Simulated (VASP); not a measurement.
# Ba2In18Ir3 (a cell with a defect) in VASP: single point with PBE

Aim: the single point of Ba2In18Ir3 (a cell with a defect) with PBE.

Program: VASP 6.6.1. These are calculated values, not measurements. Logs are shortened: lines on timing, memory, paths and dates and some standing lists are left out, and cuts for length are marked.

## Step 1: The cell of the first run

The cell holds a defect, 23 atoms: a = 8.894 Å, b = 8.894 Å, c = 8.577 Å, α = 90.00°, β = 90.00°, γ = 60.00°.

## Step 2: Single point, PBE

INCAR reads:

```
ALGO = Normal
EDIFF = 1E-6
ENCUT = 400
GGA = PE
GGA_COMPAT = F
ISIF = 2
ISMEAR = 1
LASPH = T
LCHARG = T
LELF = T
LREAL = F
LVHAR = T
LWAVE = F
NBANDS = 158
NELM = 120
PREC = Accurate
SIGMA = 0.15
```

KPOINTS reads:

```
k-points
0
Gamma
  2 2 2
```

POSCAR reads:

```
Ba2In18Ir3
1.0
    4.4468710000      7.7022050000      0.0000000000
   -4.4468710000      7.7022050000      0.0000000000
    0.0000000000      0.0000000000      8.5767540000
Ir Ba In
3 2 18
Direct
    0.6591809138      0.6707139670      0.4203516855
    0.3390570670      0.3307611214     -0.0002179146
    0.3293047186      0.3355394396      0.5020771261
   -0.0306252006      0.0140489085     -0.0104969782
    0.0336319593     -0.0149435447      0.5062852450
    0.3831894668      0.8087403767      0.2048216610
    0.2110696441      0.2077162750      0.2379256768
    0.8150933272      0.3733083058      0.2481421293
    0.5812444169      0.2097589387      0.2647492280
    0.8156577374      0.8130293724      0.2515989149
    0.2113574928      0.5814026324      0.2397942159
   -0.0334846152      0.5191077582      0.0066384089
    0.5417785278      0.4842306475      0.0060209259
    0.5440179000     -0.0265646512      0.0062489842
    0.4069667140      0.7969211337      0.7919506611
    0.2081757616      0.2121695811      0.7636935838
    0.7899746475      0.4198773364      0.7376822280
    0.5801194056      0.2100009560      0.7414126603
    0.7895920781      0.7908023673      0.7339829264
    0.2081347030      0.5797969347      0.7621354186
   -0.0104569542      0.5030913362      0.4932115343
    0.4765935189      0.5319337795      0.5016397812
    0.4744853931     -0.0076754341      0.5008883314
```

Potentials or basis: VASP PAW PBE potentials, release 64 (Ir, Ba_sv, In_d).

Command:

```console
cat potpaw_PBE.64/Ir/POTCAR potpaw_PBE.64/Ba_sv/POTCAR potpaw_PBE.64/In_d/POTCAR > POTCAR
mpirun -np 1 vasp_std > vasp.out
```

OUTCAR:

```text
EDIFF = 1E-6
   ENCUT = 400
   GGA = PE
   ISIF = 2
   ISMEAR = 1
   LASPH = T
   LREAL = F
   NELM = 120
   PREC = Accurate

 ion  position               nearest neighbor table
   1  0.659  0.671  0.420-  22 2.58  23 2.58  21 2.62  10 2.72   8 2.73   6 2.82  19 3.31  17 3.34

   2  0.339  0.331  1.000-  13 2.75  14 2.76  16 2.79  20 2.80   7 2.81  11 2.82  12 2.87  18 2.89
                             9 2.94
   3  0.329  0.336  0.502-  21 2.62  23 2.65  22 2.66   9 2.81  18 2.82  20 2.92  16 2.93  11 2.94
                             7 2.95
   4  0.969  0.014  0.990-  10 3.54   8 3.55  18 3.68   6 3.68  15 3.77  19 3.80  17 3.81   9 3.81
                            20 3.88  16 3.89  11 3.97  14 3.98   7 3.98  13 4.01   5 4.17   5 4.46
   5  0.034  0.985  0.506-  10 3.72   8 3.73   6 3.73  15 3.78  16 3.81  20 3.82   7 3.85  11 3.86
                            17 3.90  19 3.91  23 3.95  22 3.99  18 4.03   9 4.05   4 4.17   4 4.46
   6  0.383  0.809  0.205-   1 2.82  13 3.03  14 3.03   7 3.10  11 3.10  23 3.33  22 3.34  15 3.55
                             4 3.68   5 3.73   8 3.87  10 3.89
   7  0.211  0.208  0.238-   2 2.81   3 2.95   8 3.06   6 3.10  23 3.12  12 3.21  21 3.23  14 3.30
                             9 3.31  11 3.32   5 3.85   4 3.98
   8  0.815  0.373  0.248-   1 2.73  13 2.97   7 3.06   9 3.08  12 3.09  21 3.15  22 3.40   4 3.55
                             5 3.73   6 3.87  10 3.91
   9  0.581  0.210  0.265-   3 2.81   2 2.94  10 3.07   8 3.08  14 3.18  13 3.19  22 3.25  23 3.25
                            11 3.30   7 3.31   4 3.81   5 4.05
  10  0.816  0.813  0.252-   1 2.72  14 2.98  11 3.06   9 3.07  12 3.09  21 3.17  23 3.39   4 3.54
                             5 3.72   6 3.89   8 3.91
  11  0.211  0.581  0.240-   2 2.82   3 2.94  10 3.06   6 3.10  22 3.12  12 3.20  21 3.24  13 3.30
                             9 3.30   7 3.32   5 3.86   4 3.97
  12  0.967  0.519  0.007-   2 2.87   8 3.09  10 3.09  17 3.15  19 3.16  11 3.20   7 3.21  20 3.24
                            16 3.25  14 3.91  13 3.94
  13  0.542  0.484  0.006-   2 2.75   8 2.97   6 3.03  15 3.03  17 3.04   9 3.19  18 3.22  11 3.30
                            20 3.37  12 3.94   4 4.01
  14  0.544  0.973  0.006-   2 2.76  10 2.98   6 3.03  15 3.04  19 3.05   9 3.18  18 3.22   7 3.30
[... 5 lines left out ...]
  17  0.790  0.420  0.738-  13 3.04  21 3.07  12 3.15  22 3.18  16 3.23  18 3.23  19 3.30   1 3.34
                            15 3.41   4 3.81   5 3.90
  18  0.580  0.210  0.741-   3 2.82   2 2.89  14 3.22  13 3.22  19 3.23  17 3.23  22 3.26  23 3.27
                            20 3.30  16 3.30   4 3.68   5 4.03
  19  0.790  0.791  0.734-  14 3.05  21 3.07  12 3.16  23 3.17  18 3.23  20 3.23  17 3.30   1 3.31
                            15 3.41   4 3.80   5 3.91
  20  0.208  0.580  0.762-   2 2.80   3 2.92  22 3.14  15 3.21  19 3.23  12 3.24  16 3.27  21 3.30
                            18 3.30  13 3.37   5 3.82   4 3.88
  21  0.990  0.503  0.493-   3 2.62   1 2.62  17 3.07  19 3.07   8 3.15  10 3.17   7 3.23  11 3.24
                            16 3.29  20 3.30
  22  0.477  0.532  0.502-   1 2.58   3 2.66  11 3.12  20 3.14  17 3.18   9 3.25  18 3.26  15 3.27
                             6 3.34   8 3.40   5 3.99
  23  0.474  0.992  0.501-   1 2.58   3 2.65   7 3.12  16 3.14  19 3.17   9 3.25  15 3.26  18 3.27
                             6 3.33  10 3.39   5 3.95

  LATTYP: Found a hexagonal cell.
 ALAT       =     8.8937406952
 C/A-ratio  =     0.9643584510

  Lattice vectors:

 A1 = (   4.4468710000,  -7.7022050000,   0.0000000000)
 A2 = (   4.4468710000,   7.7022050000,   0.0000000000)
 A3 = (   0.0000000000,   0.0000000000,   8.5767540000)

Analysis of symmetry for initial positions (statically):
=====================================================================
 Subroutine PRICEL returns:
 Original cell was already a primitive cell.

 Routine SETGRP: Setting up the symmetry group for a
 hexagonal supercell.

 Subroutine GETGRP returns: Found  1 space group operations
 (whereof  1 operations were pure point group operations)
 out of a pool of 24 trial point group operations.

The static configuration has the point symmetry C_1 .

Analysis of symmetry for dynamics (positions and initial velocities):
=====================================================================
 Subroutine PRICEL returns:
 Original cell was already a primitive cell.

 Routine SETGRP: Setting up the symmetry group for a
 hexagonal supercell.

 Subroutine GETGRP returns: Found  1 space group operations
 (whereof  1 operations were pure point group operations)
 out of a pool of 24 trial point group operations.

The dynamic configuration has the point symmetry C_1 .

 Subroutine INISYM returns: Found  1 space group operations
 (whereof  1 operations are pure point group operations),
 and found     1 'primitive' translations

----------------------------------------------------------------------------------------

[... 80 lines left out ...]

  Shift w.r.t. Gamma in fractional coordinates (k-lattice)
     0.000000000  0.000000000  0.000000000

 Subroutine IBZKPT returns following result:
 ===========================================

 Found      8 irreducible k-points:

 Following reciprocal coordinates:
            Coordinates               Weight
  0.000000  0.000000  0.000000      1.000000
  0.500000 -0.000000  0.000000      1.000000
  0.500000  0.500000  0.000000      1.000000
 -0.000000  0.500000  0.000000      1.000000
  0.000000  0.000000  0.500000      1.000000
  0.500000 -0.000000  0.500000      1.000000
  0.500000  0.500000  0.500000      1.000000
 -0.000000  0.500000  0.500000      1.000000
   k-points           NKPTS =      8   k-points in BZ     NKDIM =      8   number of bands    NBANDS=    158
   number of dos      NEDOS =    301   number of ions     NIONS =     23
   total plane-waves  NPLWV = 201600
   dimension x,y,z NGX =    60 NGY =   60 NGZ =   56
   dimension x,y,z NGXF=   120 NGYF=  120 NGZF=  112
   ions per type =               3   2  18
   NGX,Y,Z   is equivalent  to a cutoff of  11.22, 11.22, 10.85 a.u.
   NGXF,Y,Z  is equivalent  to a cutoff of  22.43, 22.43, 21.71 a.u.
 SYSTEM =  unknown system
   PREC   = accura    normal or accurate (medium, high low for compatibility)
   ISTART =      0    job   : 0-new  1-cont  2-samecut
   ICHARG =      2    charge: 1-file 2-atom 10-const
   ISPIN  =      1    spin polarized calculation?
   LNONCOLLINEAR =      F non collinear calculations
   LSORBIT =      F    spin-orbit coupling
   LASPH  =      T    aspherical Exc in radial PAW
   ENCUT  =  400.0 eV  29.40 Ry    5.42 a.u.  14.50 14.50 13.99*2*pi/ulx,y,z
   NELM   =    120;   NELMIN=  2; NELMDL= -5     # of ELM steps
   EDIFF  = 0.1E-05   stopping-criterion for ELM
   LREAL  =      F    real-space projection
   EDIFFG = 0.1E-04   stopping-criterion for IOM
   NSW    =      0    number of steps for IOM
   IBRION =     -1    ionic relax: 0-MD 1-quasi-New 2-CG
   NFREE  =      0    steps in history (QN), initial steepest desc. (CG)
   ISIF   =      2    stress and relaxation
   ISYM   =      2    0-nonsym 1-usesym 2-fastsym
   POTIM  = 0.5000    time-step for ionic-motion
   TEBEG  =    0.0;   TEEND  =   0.0 temperature during run
   PSTRESS=    0.0 pullay stress
   NELECT =     281.0000    total number of electrons
   NUPDOWN=      -1.0000    fix difference up-down
   EMIN   =  10.00;   EMAX   =-10.00  energy-range for DOS
   EFERMI =   0.00;   METHOD = LEGACY
   ISMEAR =     1;   SIGMA  =   0.15  broadening in eV -4-tet -1-fermi 0-gaus
   EFERMI_NEDOS =   21; number of points for ismear=-14 and -15
   IALGO  =     38    algorithm
   IMIX   =      4    mixing-type and parameters
     AMIX     =   0.40;   BMIX     =  1.00
     AMIX_MAG =   1.60;   BMIX_MAG =  1.00
  volume/ion in A,a.u.               =      25.54       172.38
  Fermi-wavevector in a.u.,A,eV,Ry     =   1.280273  2.419366 22.301312  1.639100
  Thomas-Fermi vector in A             =   2.412711
   LORBIT       =      0    0 simple, 1 ext, 2 COOP (PROOUT), +10 PAW based schemes
   GGA     = PE    functional components
   LHFCALC =     F    Hartree Fock is set to
   AEXX    =    0.0000 exact exchange contribution
   IVDW    =     0    specifies the selected vdW correction
   LEPSILON=     F    determine dielectric tensor
   LRPA    =     F    only Hartree local field effects (RPA)
 non-spin polarized calculation
 Methfessel and Paxton  Order N= 1 SIGMA  =   0.15
  energy-cutoff  :      400.00
  volume of cell :      587.52
 maximum number of plane-waves:     10756
 NGX is ok and might be reduce to    60
   NGX = 29   NGY = 29   NGZ = 27

 number of electron     280.9999960 magnetization

 Free energy of the ion-electron system (eV)
  ---------------------------------------------------
  ext. energy  EPLUGINS =         0.00000000
  ---------------------------------------------------
  free energy    TOTEN  =       -80.64931291 eV

  energy without entropy =      -80.63417243  energy(sigma->0) =      -80.64426609

 E-fermi :   7.1957     XC(G=0): -10.3366

 val. band max:        7.1183492485   @ k =   0.5000   0.5000   0.5000
 cond. band min:       7.2064466952   @ k =   0.0000   0.0000   0.0000
 fundamental gap:      0.0880974467
 Fermi energy:         7.1956975085

 k-point     1 :       0.0000    0.0000    0.0000
  band No.  band energies     occupation
      1     -21.4864      2.00000
      2     -21.3404      2.00000
      3      -7.7633      2.00000
      4      -7.7166      2.00000
      5      -7.6922      2.00000
      6      -7.6680      2.00000
[... 1229 lines left out ...]
    151       8.9120     -0.00000
    152       9.1533     -0.00000
 [bands above 152 left out]

------------------------ aborting loop because EDIFF is reached ----------------------------------------

  FORCE on cell =-STRESS in cart. coord.  units (eV):
  Direction    XX          YY          ZZ          XY          YZ          ZX
  --------------------------------------------------------------------------------------
  -------------------------------------------------------------------------------------
  Total        5.5833150      6.6238827      8.3837332     -0.7193961     -0.6439279     -0.9854384
  in kB       15.2258014     18.0634484     22.8625927     -1.9618063     -1.7560032     -2.6873084
  external PRESSURE =      18.7172808 kB  Pullay stress =       0.0000000 kB

 VOLUME and BASIS-vectors are now :
 -----------------------------------------------------------------------------
  energy-cutoff  :      400.00
  volume of cell :      587.52
      direct lattice vectors                 reciprocal lattice vectors
     4.446871000  7.702205000  0.000000000     0.112438611  0.064916475  0.000000000
    -4.446871000  7.702205000  0.000000000    -0.112438611  0.064916475  0.000000000
     0.000000000  0.000000000  8.576754000     0.000000000  0.000000000  0.116594227

 POSITION                                       TOTAL-FORCE (eV/Angst)
 -----------------------------------------------------------------------------------
     -0.05129     10.24312      3.60525         0.089871      0.055562      0.824260
      0.03689      5.15908      8.57489        -0.027927     -0.017922     -0.041150
     -0.02773      5.12077      4.30619         0.025706      0.018791     -0.048872
      4.24821      7.57453      8.48672         0.073021      0.048388      0.046830
     -4.23086      7.84615      4.34228        -0.071539     -0.047020     -0.076570
     -1.89237      9.18049      1.75671         0.305323      0.176116      0.159791
[... 15 lines left out ...]
     -0.24609      7.76788      4.30244        -0.013960     -0.188615      0.005836
     -2.30276     11.29767      4.29600        -0.170487      0.082221      0.004199
 -----------------------------------------------------------------------------------
    total drift:                               -0.001560      0.000013      0.000171

  FREE ENERGIE OF THE ION-ELECTRON SYSTEM (eV)
  ---------------------------------------------------
  free  energy   TOTEN  =       -80.6493129140 eV

  energy  without entropy=      -80.6341724349  energy(sigma->0) =      -80.64426609
```

Run time: 36 min. Hardware: 1 thread of Intel Xeon 8259CL, shared host; peak memory 0.7 GiB.

Results:

| Property | Result |
| --- | --- |
| Free energy | -80.6493 eV |
| Pressure | 1.9 GPa |
| Largest force | 0.831 eV/Å |
| Band gap on the k mesh | zero (an odd number of electrons rules out a gap without spin polarisation) |

Forces in eV/Å, atoms in the order of the input:
```
Ir   0.090  0.056  0.824
Ir  -0.028 -0.018 -0.041
Ir   0.026  0.019 -0.049
Ba   0.073  0.048  0.047
Ba  -0.072 -0.047 -0.077
In   0.305  0.176  0.160
In  -0.007 -0.034 -0.066
In  -0.212  0.119 -0.105
In   0.021  0.012 -0.069
In  -0.002 -0.237 -0.123
In  -0.029  0.009 -0.065
In   0.055  0.025 -0.068
In  -0.037 -0.085 -0.093
In  -0.092  0.009 -0.094
In   0.048  0.027 -0.025
In  -0.015 -0.010 -0.011
In  -0.079  0.028 -0.077
In   0.000  0.000  0.021
In  -0.015 -0.081 -0.075
In  -0.014 -0.010 -0.008
In   0.168  0.100 -0.016
In  -0.014 -0.189  0.006
In  -0.170  0.082  0.004
```

Levels at points of the mesh, in eV from the Fermi level:
```
           k point  band 137  band 138  band 139  band 140  band 141  band 142  band 143  band 144
(0.00, 0.00, 0.00)     -0.56      0.01      0.04      0.56      0.59      0.65      0.67      0.92
(0.50, 0.00, 0.00)     -1.01     -0.58     -0.29     -0.22      0.03      0.41      0.52      0.62
(0.50, 0.50, 0.00)     -0.92     -0.58     -0.37     -0.22      0.05      0.40      0.57      0.69
(0.00, 0.50, 0.00)     -0.93     -0.58     -0.36     -0.21      0.05      0.38      0.57      0.70
(0.00, 0.00, 0.50)     -0.87     -0.67     -0.66     -0.62     -0.53     -0.12      0.09      0.60
(0.50, 0.00, 0.50)     -0.67     -0.52     -0.35     -0.18     -0.10      0.05      0.10      0.67
(0.50, 0.50, 0.50)     -0.71     -0.58     -0.37     -0.21     -0.08      0.07      0.21      0.56
(0.00, 0.50, 0.50)     -0.70     -0.58     -0.38     -0.21     -0.08      0.07      0.20      0.56
```

Caveat: the k points lie up to 0.41 Å⁻¹ apart, too coarse for converged energies and pressures of a metal; spin-orbit coupling is left out, which moves the levels of the heavy elements.

The gap in the log of VASP goes by the Fermi energy; the results here count the filled bands.